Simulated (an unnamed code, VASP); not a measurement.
## Be2C: VASP beside the unnamed code

File INCAR:

```
PREC = Accurate ; ENCUT = 600
EDIFF = 1E-6 ; ISMEAR = 0
SIGMA = 0.02 ; LREAL = F
LASPH = T ; NELM = 120
ALGO = Normal ; ISIF = 2
LWAVE = F ; LCHARG = F
GGA = PS ; NBANDS = 11
GGA_COMPAT = F
```

Contents of KPOINTS:

```
regular mesh
0
Gamma
  12 12 12
```

File POSCAR:

```
Be2C
1.0
    0.0000000000      2.1511656500      2.1511656500
    2.1511656500      0.0000000000      2.1511656500
    2.1511656500      2.1511656500      0.0000000000
Be C
2 1
Direct
    0.2500000000      0.2500000000      0.2500000000
    0.7500000000      0.7500000000      0.7500000000
    0.0000000000      0.0000000000      0.0000000000
```

Input for the unnamed code:

```yaml
crystal:
  lattice:
    - [0.0, 2.15116565, 2.15116565]
    - [2.15116565, 0.0, 2.15116565]
    - [2.15116565, 2.15116565, 0.0]
  atoms:
    - { symbol: Be, position: [0.25, 0.25, 0.25] }
    - { symbol: Be, position: [0.75, 0.75, 0.75] }
    - { symbol: C, position: [0.0, 0.0, 0.0] }
basis:
  ecutwfc: 420
kpoints:
  mp_grid: { grid: [12, 12, 12] }
hamiltonian:
  xc: pbesol
scf:
  occupations: { method: gaussian, width: 0.02 }
output:
  forces: true
  stress: true
  eigenvalues: true
  populations: true
```

Alike in both runs: task single point; functional PBEsol; k mesh 12 × 12 × 12; occupations gaussian, width 0.02 eV; no spin polarisation.

```csv
,VASP,unnamed code
version,VASP 6.6.1,unnamed code
potentials or method,"VASP PAW PBE potentials, release 64 (Be, C)","scalar-relativistic, plane waves, PAW"
plane-wave cutoff (eV),600,420
valence electrons in the cell,8,8
```

The unnamed code gave:

| Quantity | Value |
| --- | --- |
| gap on the k mesh at the Fermi level (eV) | 1.08 |
| least direct gap on the mesh (eV) | 4.13 |
| pressure (GPa) | 1.2 |

Problem. What did VASP give for the same quantities?

Solution. gap on the k mesh at the Fermi level (eV): 1.07; least direct gap on the mesh (eV): 4.12; pressure (GPa): 1.8.

VASP's potentials were made for PBE, not for PBEsol. The functional is the same, so the differences come from potentials, cutoffs and numerics.

Run times:

|  | VASP | unnamed code |
| --- | --- | --- |
| wall time | not given | 2.6 s |
| run on | 1 core | 1 thread |
| processor | Intel Xeon 8259CL | not recorded |
| launch command | `mpirun -np 1 vasp_std > vasp.out` | `dft run input.yaml --threads 1 --pin off --max-ram 1331MiB --backend cpu --events-out ev --progress --plain --runs-dir out` |

Each time is that of a single run on a shared host, so it is rough. A run may also have computed things that aren't shown. The unnamed code was a development build.
